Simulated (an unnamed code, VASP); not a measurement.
## Two plane-wave programs on BaO

Contents of POSCAR:

```
BaO
1.0
    0.0000000000      2.7719428467      2.7719428467
    2.7719428467      0.0000000000      2.7719428467
    2.7719428467      2.7719428467      0.0000000000
Ba O
1 1
Direct
    0.0000000000      0.0000000000      0.0000000000
    0.5000000000      0.5000000000      0.5000000000
```

File INCAR.step1:

```
SYSTEM = BaO
PREC = Accurate ; ENCUT = 580
EDIFF = 1E-5 ; ISMEAR = 0
SIGMA = 0.01 ; LREAL = .False.
LASPH = .True. ; NELM = 120
ALGO = Normal ; ISIF = 2
LWAVE = .True. ; LCHARG = .False.
NBANDS = 15 ; GGA = PE
GGA_COMPAT = .False.
```

The input INCAR.step2:

```
SYSTEM = BaO
PREC = Accurate ; ENCUT = 580
EDIFF = 1E-6 ; ISMEAR = 0
SIGMA = 0.01 ; LREAL = .False.
LASPH = .True. ; NELM = 120
ALGO = Normal ; ISIF = 2
LWAVE = .False. ; LCHARG = .False.
METAGGA = R2SCAN ; LHFCALC = .True.
AEXX = 0.25 ; LMIXTAU = .True.
PRECFOCK = Normal ; NBANDS = 15
ISTART = 1 ; GGA_COMPAT = .False.
```

The input KPOINTS:

```
Automatic mesh
0
Gamma
  6 6 6
  0 0 0
```

Input for the unnamed code:

```yaml
crystal:
  lattice:
    - [0.0, 2.7719428467, 2.7719428467]
    - [2.7719428467, 0.0, 2.7719428467]
    - [2.7719428467, 2.7719428467, 0.0]
  atoms:
    - { symbol: Ba, position: [0.0, 0.0, 0.0] }
    - { symbol: O, position: [0.5, 0.5, 0.5] }
kpoints:
  mp_grid: { grid: [6, 6, 6] }
  band_path:
    path:
      - [0.0, 0.0, 0.0]
      - [0.5, 0.0, 0.5]
      - [0.625, 0.25, 0.625]
      - [0.375, 0.375, 0.75]
      - [0.5, 0.5, 0.5]
      - [0.5, 0.25, 0.75]
      - [0.0, 0.5, 0.5]
    npoints: 1
hamiltonian:
  xc: r2scan0
scf:
  occupations: { method: fixed }
  n_extra_bands: 4
output:
  forces: true
  stress: true
  eigenvalues: true
```

Alike in both runs: task single point; functional r2SCAN0; k mesh 6 × 6 × 6; no spin polarisation.

|  | VASP | unnamed code |
| --- | --- | --- |
| version | VASP 6.6.1 | unnamed code |
| potentials or method | VASP PAW PBE potentials, release 64 (Ba_sv, O) | plane waves, PAW |
| plane-wave cutoff (eV) | 580 | 500 |
| occupations | gaussian, width 0.01 eV | fixed |
| valence electrons in the cell | 16 | 16 |

The unnamed code gave:

- gap on the k mesh at the Fermi level (eV): 4.27
- pressure (GPa): -1.0

Q: Estimate VASP's values.

A: gap on the k mesh at the Fermi level (eV): 4.22; pressure (GPa): 0.5.

VASP's potentials were made for PBE, not for r2SCAN0. The unnamed code's warnings: stress exchange threshold loose, stress scf threshold loose.

Spin-orbit coupling is off throughout.

How long it took:

|  | unnamed code | VASP |
| --- | --- | --- |
| wall time | 53 s | not given |
| run on | 2 threads | 1 core |
| processor | Arm Neoverse V2 | Intel Xeon Platinum 8559C (Emerald Rapids) |
| launch command | `dft run input.yaml --threads 2 --pin off --max-ram 2211MiB --backend cpu --events-out ev --progress --plain --runs-dir out` | `mpirun -np 1 vasp_std > vasp.out` |

Each time is that of a single run on a shared host, so it is rough. A time includes anything else that the run computed. The unnamed code was a development build. These times show the scale of the cost.
